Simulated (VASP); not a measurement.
# Cr (I4/mmm) in VASP: a series of runs

Cr is run at these levels: PBEsol; tasks: single point.

Program: VASP 6.6.1. These are calculated values, not measurements. Logs are shortened: lines on timing, memory, paths and dates and some standing lists are left out, and cuts for length are marked.

### Step 1. The cell of the first run

The structure is tetragonal, space group I4/mmm (No. 139). The conventional cell has a = 2.615 Å, b = 2.615 Å, c = 3.680 Å, α = 90.00°, β = 90.00°, γ = 90.00°. Within 3.4 Å of Cr (site symmetry 4/mmm) lie 12 Cr at 2.61 to 2.62 Å.

This isn't the form of Cr at room conditions, which is bcc.

### Step 2. Single point, PBEsol (strain +0.0050 x Voigt [1, 1, 0, 0, 0, 0])

The input, INCAR:

```
SYSTEM = Cr
ALGO = Normal
EDIFF = 1E-7
ENCUT = 520
GGA = PS
ISIF = 2
ISMEAR = 0
LASPH = .True.
LCHARG = .False.
LREAL = .False.
LWAVE = .False.
NBANDS = 12
NELM = 60
PREC = Accurate
SIGMA = 0.15
```

The input, KPOINTS:

```
k-points
0
Gamma
  22 22 22
  0 0 0
```

The input, POSCAR:

```
Cr
1.0
    0.0000000000      1.8492000000      1.8400000000
    1.8492000000      0.0000000000      1.8400000000
    1.8492000000      1.8492000000      0.0000000000
Cr
1
Direct
    0.0000000000      0.0000000000      0.0000000000
```

Potentials or basis: VASP PAW PBE potentials, release 64 (Cr_pv).

Launch:

```console
$ cat potpaw_PBE.64/Cr_pv/POTCAR > POTCAR
$ mpirun -np 1 vasp_std > vasp.out
```

OUTCAR:

```text
SYSTEM = Cr
   EDIFF = 1E-7
   ENCUT = 520
   GGA = PS
   ISIF = 2
   ISMEAR = 0
   LASPH = .True.
   LREAL = .False.
   NELM = 60
   PREC = Accurate

 ion  position               nearest neighbor table
   1  0.000  0.000  0.000-

  LATTYP: Found a body centered tetragonal cell.
 ALAT       =     2.6151637195
 C/A-ratio  =     1.4071776740

  Lattice vectors:

 A1 = (   0.0000000000,  -1.8492000000,  -1.8400000000)
 A2 = (   0.0000000000,   1.8492000000,  -1.8400000000)
 A3 = (   1.8492000000,   0.0000000000,   1.8400000000)

Analysis of symmetry for initial positions (statically):
=====================================================================
 Subroutine PRICEL returns:
 Original cell was already a primitive cell.

 Routine SETGRP: Setting up the symmetry group for a
 body centered tetragonal supercell.

 Subroutine GETGRP returns: Found 16 space group operations
 (whereof 16 operations were pure point group operations)
 out of a pool of 16 trial point group operations.

The static configuration has the point symmetry D_4h.

Analysis of symmetry for dynamics (positions and initial velocities):
=====================================================================
 Subroutine PRICEL returns:
 Original cell was already a primitive cell.

 Routine SETGRP: Setting up the symmetry group for a
 body centered tetragonal supercell.

 Subroutine GETGRP returns: Found 16 space group operations
 (whereof 16 operations were pure point group operations)
 out of a pool of 16 trial point group operations.

The dynamic configuration has the point symmetry D_4h.

 Subroutine INISYM returns: Found 16 space group operations
 (whereof 16 operations are pure point group operations),
 and found     1 'primitive' translations

----------------------------------------------------------------------------------------

                                     Primitive cell

  volume of cell :      12.5839

  direct lattice vectors                    reciprocal lattice vectors
     0.000000000  1.849200000  1.840000000    -0.270387194  0.270387194  0.271739130
     1.849200000  0.000000000  1.840000000     0.270387194 -0.270387194  0.271739130
     1.849200000  1.849200000  0.000000000     0.270387194  0.270387194 -0.271739130

  length of vectors
     2.608666449  2.608666449  2.615163720     0.469106198  0.469106198  0.469106198

  position of ions in fractional coordinates (direct lattice)
     0.000000000  0.000000000  0.000000000

  ion indices of the primitive-cell ions
   primitive index   ion index
                 1           1

----------------------------------------------------------------------------------------

 KPOINTS: k-points

Automatic generation of k-mesh.
 Grid dimensions read from file:
 generate k-points for:   22   22   22

 Generating k-lattice:

  Cartesian coordinates                     Fractional coordinates (reciprocal lattice)
    -0.012290327  0.012290327  0.012351779     0.045454545 -0.000000000  0.000000000
     0.012290327 -0.012290327  0.012351779    -0.000000000  0.045454545  0.000000000
     0.012290327  0.012290327 -0.012351779     0.000000000  0.000000000  0.045454545

  Length of vectors
     0.021323009  0.021323009  0.021323009

  Shift w.r.t. Gamma in fractional coordinates (k-lattice)
     0.000000000  0.000000000  0.000000000

 Subroutine IBZKPT returns following result:
 ===========================================

 Found    834 irreducible k-points:

 Following reciprocal coordinates:
            Coordinates               Weight
  0.000000  0.000000  0.000000      1.000000
  0.045455 -0.000000  0.000000      8.000000
  0.090909 -0.000000  0.000000      8.000000
  0.136364 -0.000000  0.000000      8.000000
  0.181818 -0.000000  0.000000      8.000000
  0.227273 -0.000000  0.000000      8.000000
[... 16 lines left out ...]
  0.500000  0.045455  0.000000      8.000000
 -0.454545  0.045455  0.000000      8.000000
 [... further k-points ...]
   k-points           NKPTS =    834   k-points in BZ     NKDIM =    834   number of bands    NBANDS=     12
   number of dos      NEDOS =    301   number of ions     NIONS =      1
   total plane-waves  NPLWV =   8000
   dimension x,y,z NGX =    20 NGY =   20 NGZ =   20
   dimension x,y,z NGXF=    40 NGYF=   40 NGZF=   40
   ions per type =               1
   NGX,Y,Z   is equivalent  to a cutoff of  12.75, 12.75, 12.71 a.u.
   NGXF,Y,Z  is equivalent  to a cutoff of  25.49, 25.49, 25.43 a.u.
 SYSTEM =  Cr
   PREC   = accura    normal or accurate (medium, high low for compatibility)
   ISTART =      0    job   : 0-new  1-cont  2-samecut
   ICHARG =      2    charge: 1-file 2-atom 10-const
   ISPIN  =      1    spin polarized calculation?
   LNONCOLLINEAR =      F non collinear calculations
   LSORBIT =      F    spin-orbit coupling
   LASPH  =      T    aspherical Exc in radial PAW
   ENCUT  =  520.0 eV  38.22 Ry    6.18 a.u.   4.85  4.85  4.86*2*pi/ulx,y,z
   NELM   =     60;   NELMIN=  2; NELMDL= -5     # of ELM steps
   EDIFF  = 0.1E-06   stopping-criterion for ELM
   LREAL  =      F    real-space projection
   EDIFFG = 0.1E-05   stopping-criterion for IOM
   NSW    =      0    number of steps for IOM
   IBRION =     -1    ionic relax: 0-MD 1-quasi-New 2-CG
   NFREE  =      0    steps in history (QN), initial steepest desc. (CG)
   ISIF   =      2    stress and relaxation
   ISYM   =      2    0-nonsym 1-usesym 2-fastsym
   POTIM  = 0.5000    time-step for ionic-motion
   TEBEG  =    0.0;   TEEND  =   0.0 temperature during run
   PSTRESS=    0.0 pullay stress
   NELECT =      12.0000    total number of electrons
   NUPDOWN=      -1.0000    fix difference up-down
   EMIN   =  10.00;   EMAX   =-10.00  energy-range for DOS
   EFERMI =   0.00;   METHOD = LEGACY
   ISMEAR =     0;   SIGMA  =   0.15  broadening in eV -4-tet -1-fermi 0-gaus
   EFERMI_NEDOS =   21; number of points for ismear=-14 and -15
   IALGO  =     38    algorithm
   IMIX   =      4    mixing-type and parameters
     AMIX     =   0.40;   BMIX     =  1.00
     AMIX_MAG =   1.60;   BMIX_MAG =  1.00
  volume/ion in A,a.u.               =      12.58        84.92
  Fermi-wavevector in a.u.,A,eV,Ry     =   1.611375  3.045058 35.327943  2.596531
  Thomas-Fermi vector in A             =   2.706776
   LORBIT       =      0    0 simple, 1 ext, 2 COOP (PROOUT), +10 PAW based schemes
   GGA     = PS    functional components
   LHFCALC =     F    Hartree Fock is set to
   AEXX    =    0.0000 exact exchange contribution
   IVDW    =     0    specifies the selected vdW correction
   LEPSILON=     F    determine dielectric tensor
   LRPA    =     F    only Hartree local field effects (RPA)
 non-spin polarized calculation
 Gauss-broadening in eV      SIGMA  =   0.15
  energy-cutoff  :      520.00
  volume of cell :       12.58
 maximum number of plane-waves:       349
   NGX =  9   NGY =  9   NGZ =  9

 number of electron      11.9999989 magnetization

 Free energy of the ion-electron system (eV)
  ---------------------------------------------------
  ext. energy  EPLUGINS =         0.00000000
  ---------------------------------------------------
  free energy    TOTEN  =        -9.76467838 eV

  energy without entropy =       -9.74181034  energy(sigma->0) =       -9.75324436

 E-fermi :   9.4130     XC(G=0): -13.3260

 val. band max:        9.4105356096   @ k =  -0.0455   0.1364   0.0909
 cond. band min:       9.4141542420   @ k =   0.2273   0.0909   0.0455
 fundamental gap:      0.0036186325
 Fermi energy:         9.4129830668

 k-point     1 :       0.0000    0.0000    0.0000
  band No.  band energies     occupation
      1     -32.9063      2.00000
      2     -32.9063      2.00000
      3     -32.9039      2.00000
      4       2.0919      2.00000
      5       9.0188      1.99980
      6       9.0188      1.99980
      7       9.0586      1.99917
      8      10.6035      0.00000
      9      10.6495      0.00000
     10      16.8552      0.00000
     11      28.8555      0.00000
     12      34.0170      0.00000

 k-point     2 :       0.0455   -0.0000    0.0000
  band No.  band energies     occupation
      1     -32.9204      2.00000
      2     -32.9082      2.00000
      3     -32.9065      2.00000
      4       2.1721      2.00000
      5       8.9907      1.99993
      6       9.0451      1.99948
      7       9.0758      1.99852
      8      10.5892      0.00000
      9      10.6345      0.00000
     10      16.8553      0.00000
     11      28.8742      0.00000
     12      33.2723      0.00000

 k-point     3 :       0.0909   -0.0000    0.0000
  band No.  band energies     occupation
      1     -32.9633      2.00000
      2     -32.9138      2.00000
      3     -32.9119      2.00000
      4       2.4088      2.00000
      5       8.8893      2.00000
      6       9.1170      1.99474
      7       9.1449      1.98852
      8      10.5544      0.00000
      9      10.5971      0.00000
     10      16.8552      0.00000
     11      28.8469      0.00000
     12      31.7895      0.00000
[... 286 lines left out ...]
 k-point    23 :       0.5000    0.0455    0.0000
  band No.  band energies     occupation
      1     -33.6046      2.00000
      2     -33.0041      2.00000
      3     -33.0035      2.00000
      4       5.7802      2.00000
      5       8.8543      2.00000
      6       8.9329      1.99999
      7       9.9131      0.00000
      8      11.7659      0.00000
      9      11.9977      0.00000
     10      16.8491      0.00000
     11      18.1530      0.00000
     12      27.7879      0.00000

 k-point    24 :      -0.4545    0.0455    0.0000
  band No.  band energies     occupation
      1     -33.5998      2.00000
      2     -33.0055      2.00000
      3     -33.0009      2.00000
      4       5.7733      2.00000
      5       8.8666      2.00000
      6       8.9335      1.99999
      7       9.8580      0.00003
      8      11.6996      0.00000
      9      12.0099      0.00000
     10      16.8497      0.00000
     11      18.2742      0.00000
     12      27.8069      0.00000

 [... further k-points ...]
[... 5 lines left out ...]
  --------------------------------------------------------------------------------------
  -------------------------------------------------------------------------------------
  Total       -1.5591096     -1.5591096     -1.6704618      0.0000000      0.0000000     -0.0000000
  in kB     -198.5050848   -198.5050848   -212.6823960      0.0000000      0.0000000     -0.0000000
  external PRESSURE =    -203.2308552 kB  Pullay stress =       0.0000000 kB

 VOLUME and BASIS-vectors are now :
 -----------------------------------------------------------------------------
  energy-cutoff  :      520.00
  volume of cell :       12.58
      direct lattice vectors                 reciprocal lattice vectors
     0.000000000  1.849200000  1.840000000    -0.270387194  0.270387194  0.271739130
     1.849200000  0.000000000  1.840000000     0.270387194 -0.270387194  0.271739130
     1.849200000  1.849200000  0.000000000     0.270387194  0.270387194 -0.271739130

 POSITION                                       TOTAL-FORCE (eV/Angst)
 -----------------------------------------------------------------------------------
      0.00000      0.00000      0.00000         0.000000      0.000000      0.000000
 -----------------------------------------------------------------------------------
    total drift:                               -0.000000     -0.000000     -0.000000

  FREE ENERGIE OF THE ION-ELECTRON SYSTEM (eV)
  ---------------------------------------------------
  free  energy   TOTEN  =        -9.7646783792 eV

  energy  without entropy=       -9.7418103382  energy(sigma->0) =       -9.75324436
```

Wall time 64 s (1 thread of AMD EPYC 9R45 (Zen 5), shared host); peak memory 0.19 GiB.

Results:

```
Free energy            : -9.7647 eV
Pressure               : -20.3 GPa
Band gap on the k mesh : zero (bands 6 and 7 overlap by 2.65 eV)
```

Stress tensor (GPa, compression positive):
```
-19.85   0.00   0.00
  0.00 -19.85   0.00
  0.00   0.00 -21.27
```

Caveat: the cell differs from its parent crystal (strain +0.0050 x Voigt [1, 1, 0, 0, 0, 0]); the cell stands under tension; the PAW data sets were made with another functional, which shifts forces and pressure a little; the run has no spin polarisation. Spin polarisation is off, so any magnetic state and its effect on volume and gap are missing.

### Step 3. Single point, PBEsol (strain +0.0100 x Voigt [1, 1, 0, 0, 0, 0])

The input, INCAR:

```
PREC = Accurate
ENCUT = 520
EDIFF = 1E-7
ISMEAR = 0
SIGMA = 0.15
LREAL = False
LASPH = True
NELM = 60
ALGO = Normal
ISIF = 2
LWAVE = False
LCHARG = False
GGA = PS
NBANDS = 12
```

The input, KPOINTS:

```
Automatic mesh
0
Gamma
  22 22 22
```

The input, POSCAR:

```
Cr
1.0
    0.0000000000      1.8584000000      1.8400000000
    1.8584000000      0.0000000000      1.8400000000
    1.8584000000      1.8584000000      0.0000000000
Cr
1
Direct
    0.0000000000      0.0000000000      0.0000000000
```

Potentials or basis: VASP PAW PBE potentials, release 64 (Cr_pv).

Launch:

```console
$ cat potpaw_PBE.64/Cr_pv/POTCAR > POTCAR
$ mpirun -np 1 vasp_std > vasp.out
```

Run time: 64 s. Hardware: 1 thread of AMD EPYC 9R45 (Zen 5), shared host; peak memory 0.19 GiB.

Results (log left out):

```yaml
Free_energy: -9.7487 eV
Pressure: -22.0 GPa
Band_gap_on_the_k_mesh: zero (bands 6 and 7 overlap by 2.62 eV)
```

Stress tensor (GPa, compression positive):
```
-21.04   0.00   0.00
  0.00 -21.04   0.00
  0.00   0.00 -23.83
```

Levels at points of the mesh, in eV from the Fermi level:
| k point | band 4 | band 5 | band 6 | band 7 | band 8 | band 9 |
| --- | --- | --- | --- | --- | --- | --- |
| (0.00, 0.00, 0.00) | -7.29 | -0.40 | -0.40 | -0.32 | 1.15 | 1.24 |
| (0.50, 0.00, 0.00) | -3.65 | -0.54 | -0.45 | 0.70 | 2.29 | 2.33 |
| (0.50, 0.50, 0.00) | -3.77 | -2.98 | 2.26 | 2.61 | 2.61 | 3.54 |
| (0.50, 0.00, 0.50) | -3.77 | -2.96 | 2.26 | 2.57 | 2.63 | 3.32 |

Caveat: the cell differs from its parent crystal (strain +0.0100 x Voigt [1, 1, 0, 0, 0, 0]); the cell stands under tension; the PAW data sets were made with another functional, which shifts forces and pressure a little; the run has no spin polarisation.

### Step 4. Single point, PBEsol (strain +0.0150 x Voigt [1, 1, 0, 0, 0, 0])

The input, INCAR:

```
SYSTEM = Cr
ALGO = Fast
EDIFF = 1E-6
ENCUT = 520
GGA = PS
ISIF = 2
ISMEAR = 0
LASPH = .True.
LCHARG = .False.
LREAL = .False.
LWAVE = .False.
NBANDS = 12
NELM = 100
PREC = Accurate
SIGMA = 0.15
```

The input, KPOINTS:

```
k-points
0
Gamma
  22 22 22
  0 0 0
```

The input, POSCAR:

```
Cr
1.0
    0.0000000000      1.8676000000      1.8400000000
    1.8676000000      0.0000000000      1.8400000000
    1.8676000000      1.8676000000      0.0000000000
Cr
1
Direct
    0.0000000000      0.0000000000      0.0000000000
```

Launch:

```console
$ cat potpaw_PBE.64/Cr_pv/POTCAR > POTCAR
$ mpirun -np 1 vasp_std > vasp.out
```

Run time: 70 s. Hardware: 1 thread of AMD EPYC 9R45 (Zen 5), shared host; peak memory 0.2 GiB.

The run converged. Its results:

```yaml
Free_energy: -9.7317 eV
Pressure: -23.4 GPa
Band_gap_on_the_k_mesh: zero (bands 6 and 7 overlap by 2.59 eV)
```

Stress tensor (GPa, compression positive):
```
-22.08   0.00   0.00
  0.00 -22.08   0.00
  0.00   0.00 -26.17
```

Levels at points of the mesh, in eV from the Fermi level:
```tsv
k point	band 3	band 4	band 5	band 6	band 7	band 8	band 9	band 10
(0.00, 0.00, 0.00)	-42.35	-7.25	-0.41	-0.41	-0.29	1.11	1.24	7.42
(0.50, 0.00, 0.00)	-42.43	-3.62	-0.56	-0.43	0.68	2.24	2.30	7.41
(0.50, 0.50, 0.00)	-42.60	-3.72	-2.95	2.22	2.57	2.57	3.57	7.42
(0.50, 0.00, 0.50)	-42.58	-3.73	-2.92	2.23	2.51	2.61	3.24	7.42
```

Caveat: the cell differs from its parent crystal (strain +0.0150 x Voigt [1, 1, 0, 0, 0, 0]); the cell stands under tension; the PAW data sets were made with another functional, which shifts forces and pressure a little; the run has no spin polarisation.

[end of part 1 of 2]
